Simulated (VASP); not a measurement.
# MoS2 in VASP: notebook

Runs on MoS2. Level: LDA. Tasks: single point.

Program: VASP 6.6.1. These are calculated values, not measurements. Logs are shortened: lines on timing, memory, paths and dates and some standing lists are left out, and cuts for length are marked.

**1. The cell of the first run**

The structure is trigonal, space group R3m (No. 160). The conventional cell has a = 3.126 Å, b = 3.126 Å, c = 18.062 Å, α = 90.00°, β = 90.00°, γ = 120.00°. Within 3.2 Å of Mo (site symmetry 3m) lie 6 S at 2.38 Å and 6 Mo at 3.13 Å. Within 3.2 Å of S (site symmetry 3m) lie 3 Mo at 2.38 Å and 7 S at 3.11 to 3.13 Å. S (site symmetry 3m) has 3 Mo at 2.38 Å and 7 S at 3.11 to 3.13 Å within 3.2 Å.

**2. Single point, LDA (z stretched by +0.5 %, x and y held)**

File INCAR:

```
SYSTEM = MoS2
ALGO = Normal
EDIFF = 1E-7
ENCUT = 520
ISIF = 2
ISMEAR = 0
LASPH = .TRUE.
LCHARG = .FALSE.
LREAL = .FALSE.
LWAVE = .FALSE.
NBANDS = 20
NELM = 60
PREC = Accurate
SIGMA = 0.01
```

File KPOINTS:

```
k-points
0
G
  8 8 8
  0 0 0
```

File POSCAR:

```
MoS2
1.0
    1.5631445631      0.9024819343      6.0205454126
   -1.5631445631      0.9024819343      6.0205454126
    0.0000000000     -1.8049638686      6.0205454126
Mo S
1 2
Direct
    0.0000872124      0.0000872124      0.0000872124
    0.2474908263      0.2474908263      0.2474908263
    0.4194219613      0.4194219613      0.4194219613
```

Potentials or basis: VASP PAW LDA potentials, release 64 (Mo_sv, S).

On the command line:

```
$ cat potpaw_LDA.64/Mo_sv/POTCAR potpaw_LDA.64/S/POTCAR > POTCAR
$ mpirun -np 1 vasp_std > vasp.out
```

OUTCAR:

```text
SYSTEM = MoS2
   EDIFF = 1E-7
   ENCUT = 520
   ISIF = 2
   ISMEAR = 0
   LASPH = .TRUE.
   LREAL = .FALSE.
   NELM = 60
   PREC = Accurate

 ion  position               nearest neighbor table
   1  0.000  0.000  0.000-   2 2.38   2 2.38   2 2.38   3 2.38   3 2.38   3 2.38
   2  0.247  0.247  0.247-   1 2.38   1 2.38   1 2.38
   3  0.419  0.419  0.419-   1 2.38   1 2.38   1 2.38

  LATTYP: Found a trigonal (rhomboedric) cell.
 ALAT       =     6.2852893038
 COS(alpha) =     0.8762977100

  Lattice vectors:

 A1 = (   1.5631445631,   0.9024819343,   6.0205454126)
 A2 = (  -1.5631445631,   0.9024819343,   6.0205454126)
 A3 = (   0.0000000000,  -1.8049638686,   6.0205454126)

Analysis of symmetry for initial positions (statically):
=====================================================================
 Subroutine PRICEL returns:
 Original cell was already a primitive cell.

 Routine SETGRP: Setting up the symmetry group for a
 trigonal (rhombohedral) supercell.

 Subroutine GETGRP returns: Found  6 space group operations
 (whereof  6 operations were pure point group operations)
 out of a pool of 12 trial point group operations.

The static configuration has the point symmetry C_3v.

Analysis of symmetry for dynamics (positions and initial velocities):
=====================================================================
 Subroutine PRICEL returns:
 Original cell was already a primitive cell.

 Routine SETGRP: Setting up the symmetry group for a
 trigonal (rhombohedral) supercell.

 Subroutine GETGRP returns: Found  6 space group operations
 (whereof  6 operations were pure point group operations)
 out of a pool of 12 trial point group operations.

The dynamic configuration has the point symmetry C_3v.

 Subroutine INISYM returns: Found  6 space group operations
 (whereof  6 operations are pure point group operations),
 and found     1 'primitive' translations

----------------------------------------------------------------------------------------

                                     Primitive cell

  volume of cell :      50.9595

  direct lattice vectors                    reciprocal lattice vectors
     1.563144563  0.902481934  6.020545413     0.319868048  0.184675904  0.055365969
    -1.563144563  0.902481934  6.020545413    -0.319868048  0.184675904  0.055365969
     0.000000000 -1.804963869  6.020545413     0.000000000 -0.369351807  0.055365969

  length of vectors
     6.285289304  6.285289304  6.285289304     0.373478444  0.373478444  0.373478444

  position of ions in fractional coordinates (direct lattice)
     0.000087212  0.000087212  0.000087212
     0.247490826  0.247490826  0.247490826
     0.419421961  0.419421961  0.419421961

  ion indices of the primitive-cell ions
   primitive index   ion index
                 1           1
                 2           2
                 3           3

----------------------------------------------------------------------------------------

 KPOINTS: k-points

Automatic generation of k-mesh.
 Grid dimensions read from file:
 generate k-points for:    8    8    8

 Generating k-lattice:

  Cartesian coordinates                     Fractional coordinates (reciprocal lattice)
     0.039983506  0.023084488  0.006920746     0.125000000 -0.000000000  0.000000000
    -0.039983506  0.023084488  0.006920746    -0.000000000  0.125000000  0.000000000
     0.000000000 -0.046168976  0.006920746     0.000000000  0.000000000  0.125000000

  Length of vectors
     0.046684805  0.046684805  0.046684805

  Shift w.r.t. Gamma in fractional coordinates (k-lattice)
     0.000000000  0.000000000  0.000000000

 Subroutine IBZKPT returns following result:
 ===========================================

 Found     65 irreducible k-points:

 Following reciprocal coordinates:
            Coordinates               Weight
  0.000000  0.000000  0.000000      1.000000
  0.125000  0.000000 -0.000000      6.000000
  0.250000  0.000000 -0.000000      6.000000
  0.375000 -0.000000 -0.000000      6.000000
  0.500000  0.000000 -0.000000      3.000000
  0.125000  0.125000 -0.000000      6.000000
[... 16 lines left out ...]
  0.250000  0.125000  0.125000      6.000000
  0.375000  0.125000  0.125000      6.000000
 [... further k-points ...]
   k-points           NKPTS =     65   k-points in BZ     NKDIM =     65   number of bands    NBANDS=     20
   number of dos      NEDOS =    301   number of ions     NIONS =      3
   total plane-waves  NPLWV = 110592
   dimension x,y,z NGX =    48 NGY =   48 NGZ =   48
   dimension x,y,z NGXF=    96 NGYF=   96 NGZF=   96
   ions per type =               1   2
   NGX,Y,Z   is equivalent  to a cutoff of  12.70, 12.70, 12.70 a.u.
   NGXF,Y,Z  is equivalent  to a cutoff of  25.39, 25.39, 25.39 a.u.
 SYSTEM =  MoS2
   PREC   = accura    normal or accurate (medium, high low for compatibility)
   ISTART =      0    job   : 0-new  1-cont  2-samecut
   ICHARG =      2    charge: 1-file 2-atom 10-const
   ISPIN  =      1    spin polarized calculation?
   LNONCOLLINEAR =      F non collinear calculations
   LSORBIT =      F    spin-orbit coupling
   LASPH  =      T    aspherical Exc in radial PAW
   ENCUT  =  520.0 eV  38.22 Ry    6.18 a.u.  11.69 11.69 11.69*2*pi/ulx,y,z
   NELM   =     60;   NELMIN=  2; NELMDL= -5     # of ELM steps
   EDIFF  = 0.1E-06   stopping-criterion for ELM
   LREAL  =      F    real-space projection
   EDIFFG = 0.1E-05   stopping-criterion for IOM
   NSW    =      0    number of steps for IOM
   IBRION =     -1    ionic relax: 0-MD 1-quasi-New 2-CG
   NFREE  =      0    steps in history (QN), initial steepest desc. (CG)
   ISIF   =      2    stress and relaxation
   ISYM   =      2    0-nonsym 1-usesym 2-fastsym
   POTIM  = 0.5000    time-step for ionic-motion
   TEBEG  =    0.0;   TEEND  =   0.0 temperature during run
   PSTRESS=    0.0 pullay stress
   NELECT =      26.0000    total number of electrons
   NUPDOWN=      -1.0000    fix difference up-down
   EMIN   =  10.00;   EMAX   =-10.00  energy-range for DOS
   EFERMI =   0.00;   METHOD = LEGACY
   ISMEAR =     0;   SIGMA  =   0.01  broadening in eV -4-tet -1-fermi 0-gaus
   EFERMI_NEDOS =   21; number of points for ismear=-14 and -15
   IALGO  =     38    algorithm
   IMIX   =      4    mixing-type and parameters
     AMIX     =   0.40;   BMIX     =  1.00
     AMIX_MAG =   1.60;   BMIX_MAG =  1.00
  volume/ion in A,a.u.               =      16.99       114.63
  Fermi-wavevector in a.u.,A,eV,Ry     =   1.308150  2.472046 23.283073  1.711258
  Thomas-Fermi vector in A             =   2.438837
   LORBIT       =      0    0 simple, 1 ext, 2 COOP (PROOUT), +10 PAW based schemes
   GGA     = CA    functional components
   LHFCALC =     F    Hartree Fock is set to
   AEXX    =    0.0000 exact exchange contribution
   IVDW    =     0    specifies the selected vdW correction
   LEPSILON=     F    determine dielectric tensor
   LRPA    =     F    only Hartree local field effects (RPA)
 non-spin polarized calculation
 Gauss-broadening in eV      SIGMA  =   0.01
  energy-cutoff  :      520.00
  volume of cell :       50.96
 maximum number of plane-waves:      1386
   NGX = 23   NGY = 23   NGZ = 23

 number of electron      26.0000001 magnetization

 Free energy of the ion-electron system (eV)
  ---------------------------------------------------
  ext. energy  EPLUGINS =         0.00000000
  ---------------------------------------------------
  free energy    TOTEN  =       -24.47752733 eV

  energy without entropy =      -24.47752733  energy(sigma->0) =      -24.47752733

 E-fermi :   8.1990     XC(G=0): -11.3848

 val. band max:        8.1125234292   @ k =   0.5000   0.5000   0.5000
 cond. band min:       8.9822536615   @ k =  -0.2500   0.1250   0.0000
 fundamental gap:      0.8697302323
 Fermi energy:         8.1989636185

 k-point     1 :       0.0000    0.0000    0.0000
  band No.  band energies     occupation
      1     -53.1103      2.00000
      2     -27.5038      2.00000
      3     -27.2138      2.00000
      4     -27.2138      2.00000
      5      -7.1370      2.00000
      6      -5.2863      2.00000
[... 12 lines left out ...]
     19      16.1454      0.00000
     20      16.8874      0.00000

 k-point     2 :       0.1250    0.0000   -0.0000
  band No.  band energies     occupation
      1     -53.1031      2.00000
      2     -27.4901      2.00000
      3     -27.2831      2.00000
      4     -27.2295      2.00000
      5      -6.8820      2.00000
      6      -5.2128      2.00000
[... 12 lines left out ...]
     19      16.7721      0.00000
     20      17.1242      0.00000

 k-point     3 :       0.2500    0.0000   -0.0000
  band No.  band energies     occupation
      1     -53.0856      2.00000
      2     -27.4567      2.00000
      3     -27.4476      2.00000
      4     -27.2670      2.00000
      5      -6.2007      2.00000
      6      -5.0166      2.00000
[... 12 lines left out ...]
     19      16.2465      0.00000
     20      17.1777      0.00000

 k-point     4 :       0.3750   -0.0000   -0.0000
  band No.  band energies     occupation
      1     -53.0681      2.00000
      2     -27.6080      2.00000
      3     -27.4231      2.00000
      4     -27.3043      2.00000
      5      -5.3709      2.00000
      6      -4.7900      2.00000
[... 12 lines left out ...]
     19      15.1565      0.00000
     20      15.5968      0.00000

 k-point     5 :       0.5000    0.0000   -0.0000
  band No.  band energies     occupation
      1     -53.0608      2.00000
      2     -27.6733      2.00000
      3     -27.4092      2.00000
      4     -27.3197      2.00000
      5      -4.9425      2.00000
      6      -4.6949      2.00000
[... 12 lines left out ...]
     19      14.6928      0.00000
     20      15.4714      0.00000
[... 353 lines left out ...]
      6      -4.8091      2.00000
[... 12 lines left out ...]
     19      15.1781      0.00000
     20      16.0651      0.00000

 k-point    22 :       0.1250    0.1250    0.1250
  band No.  band energies     occupation
      1     -53.1103      2.00000
      2     -27.5038      2.00000
      3     -27.2138      2.00000
      4     -27.2138      2.00000
      5      -7.0988      2.00000
      6      -5.3616      2.00000
[... 12 lines left out ...]
     19      16.2284      0.00000
     20      17.0496      0.00000

 k-point    23 :       0.2500    0.1250    0.1250
  band No.  band energies     occupation
      1     -53.1031      2.00000
      2     -27.4901      2.00000
      3     -27.2831      2.00000
      4     -27.2295      2.00000
      5      -6.8213      2.00000
      6      -5.3226      2.00000
[... 12 lines left out ...]
     19      16.9342      0.00000
     20      17.1819      0.00000

 k-point    24 :       0.3750    0.1250    0.1250
  band No.  band energies     occupation
      1     -53.0856      2.00000
      2     -27.4567      2.00000
      3     -27.4476      2.00000
      4     -27.2670      2.00000
      5      -6.1295      2.00000
      6      -5.1226      2.00000
[... 12 lines left out ...]
     19      16.4775      0.00000
     20      16.8783      0.00000

 [... further k-points ...]

------------------------ aborting loop because EDIFF is reached ----------------------------------------

  FORCE on cell =-STRESS in cart. coord.  units (eV):
  Direction    XX          YY          ZZ          XY          YZ          ZX
  --------------------------------------------------------------------------------------
  -------------------------------------------------------------------------------------
  Total        0.0165176      0.0165176     -0.0524405      0.0000000      0.0000000      0.0000000
  in kB        0.5193168      0.5193168     -1.6487430      0.0000000      0.0000000      0.0000000
  external PRESSURE =      -0.2033698 kB  Pullay stress =       0.0000000 kB

 VOLUME and BASIS-vectors are now :
 -----------------------------------------------------------------------------
  energy-cutoff  :      520.00
  volume of cell :       50.96
      direct lattice vectors                 reciprocal lattice vectors
     1.563144563  0.902481934  6.020545413     0.319868048  0.184675904  0.055365969
    -1.563144563  0.902481934  6.020545413    -0.319868048  0.184675904  0.055365969
     0.000000000 -1.804963869  6.020545413     0.000000000 -0.369351807  0.055365969

 POSITION                                       TOTAL-FORCE (eV/Angst)
 -----------------------------------------------------------------------------------
      0.00000      0.00000      0.00158         0.000000      0.000000      0.000283
      0.00000      0.00000      4.47009         0.000000      0.000000     -0.011045
      0.00000      0.00000      7.57545         0.000000      0.000000      0.010762
 -----------------------------------------------------------------------------------
    total drift:                                0.000000      0.000000     -0.000047

  FREE ENERGIE OF THE ION-ELECTRON SYSTEM (eV)
  ---------------------------------------------------
  free  energy   TOTEN  =       -24.4775273318 eV

  energy  without entropy=      -24.4775273318  energy(sigma->0) =      -24.47752733
```

Wall time 97 s (1 thread of Intel Xeon 6975P-C (Granite Rapids), shared host); peak memory 0.29 GiB.

What came out:

```
Free energy            : -24.4775 eV
Pressure               : 0.0 GPa
Largest force          : 0.011 eV/Å
Band gap on the k mesh : 0.87 eV (least direct gap 2.14 eV)
```

Forces in eV/Å, atoms in the order of the input:
```
Mo   0.000  0.000  0.000
S    0.000  0.000 -0.011
S    0.000  0.000  0.011
```

Levels at points of the mesh, in eV from the valence-band top:
```
           k point  band 11  band 12  band 13  band 14  band 15  band 16
(0.00, 0.00, 0.00)    -2.31    -1.44    -1.15     2.03     2.03     2.48
(0.50, 0.00, 0.00)    -2.43    -1.60    -1.56     1.66     2.01     3.42
(0.50, 0.50, 0.00)    -3.13    -1.82    -1.38     1.61     2.19     2.94
(0.50, 0.50, 0.50)    -2.27    -2.27     0.00     2.16     2.16     2.30
```

Caveat: the cell differs from its parent crystal (z stretched by +0.5 %, x and y held). A k mesh can miss the band edges.

[end of part 1 of 3]
